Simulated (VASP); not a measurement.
## Co: single point with PBE

The system is Co.

```
CELL_PARAMETERS angstrom
1.81403 1.81403 3.62805
3.62805 1.81403 1.81403
1.81403 3.62805 1.81403
ATOMIC_POSITIONS crystal
Co 0.00000 0.00000 0.00000
Co 0.50000 0.50000 0.50000
```

This isn't the form of Co at room conditions, which is hcp.

```json
{"Program": "VASP 6.6.1", "Task": "single point", "Functional": "PBE", "Potentials or basis": "VASP PAW PBE potentials, release 64 (Co)", "Cutoff": "520 eV", "k mesh": "8 × 8 × 8", "Occupations": "fermi-dirac, width 0.1 eV", "Spin": "no spin polarisation", "Dipole correction": "no", "Further INCAR settings": "ALGO = Normal; EDIFF = 1e-06; NBANDS = 16"}
```

| Quantity | Value |
| --- | --- |
| Pressure | -25.4 GPa |
| Band gap on the k mesh | zero (bands 9 and 10 overlap by 0.97 eV) |

Levels at points of the mesh, in eV from the Fermi level:
| k point | band 6 | band 7 | band 8 | band 9 | band 10 | band 11 | band 12 | band 13 |
| --- | --- | --- | --- | --- | --- | --- | --- | --- |
| (0.00, 0.00, 0.00) | -1.55 | -1.54 | -0.46 | -0.46 | 0.05 | 0.27 | 0.27 | 6.06 |
| (0.50, 0.00, 0.00) | -1.58 | -0.73 | -0.73 | 0.32 | 0.32 | 2.75 | 2.75 | 8.52 |
| (0.50, 0.50, 0.00) | 0.05 | 0.25 | 0.27 | 0.27 | 0.45 | 0.45 | 2.64 | 6.06 |
| (0.50, 0.50, 0.50) | -1.35 | -1.35 | -1.35 | -0.37 | -0.37 | -0.37 | -0.37 | 14.09 |

It took 63 s on 1 thread of Intel Xeon 8259CL, on a shared host, peak memory 0.21 GiB.

Caveat: the cell stands under tension; the run has no spin polarisation. Spin polarisation is off, so any magnetic state and its effect on volume and gap are missing.
